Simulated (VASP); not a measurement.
**AlRu: single point with LDA**

The system is AlRu.

```
Al Ru
1.0
     2.98314    0.00000    0.00000
     0.00000    2.98314    0.00000
     0.00000    0.00000    2.98314
Al Ru
1 1
Direct
  0.00000 0.00000 0.00000
  0.50000 0.50000 0.50000
```

| Quantity | Value |
| --- | --- |
| Program | VASP 6.6.1 |
| Task | single point |
| Functional | LDA |
| Potentials or basis | VASP PAW LDA potentials, release 64 (Al, Ru_pv) |
| Cutoff | 500 eV |
| k mesh | 14 × 14 × 14 |
| Occupations | gaussian, width 0.1 eV |
| Spin | no spin polarisation |
| Dipole correction | no |
| Further INCAR settings | ALGO = Normal; EDIFF = 1e-06; NBANDS = 16 |

```
Pressure               : -5.9 GPa
Band gap on the k mesh : zero (an odd number of electrons rules out a gap without spin polarisation)
```

Levels at points of the mesh, in eV from the Fermi level:
| k point | band 7 | band 8 | band 9 | band 10 | band 11 | band 12 |
| --- | --- | --- | --- | --- | --- | --- |
| (0.00, 0.00, 0.00) | 0.19 | 0.19 | 0.19 | 6.07 | 6.07 | 6.07 |
| (0.50, 0.00, 0.00) | -1.62 | -1.62 | 0.45 | 2.30 | 7.50 | 11.03 |
| (0.50, 0.50, 0.00) | -1.34 | -1.18 | -1.18 | 1.54 | 5.32 | 6.31 |
| (0.50, 0.50, 0.50) | 1.63 | 1.63 | 2.53 | 4.15 | 4.15 | 4.15 |

Run time: 19 s on 1 thread of Intel(R) Xeon(R) Processor (Emerald Rapids) (shared host), peak memory 0.16 GiB.

Caveat: the cell stands under tension.
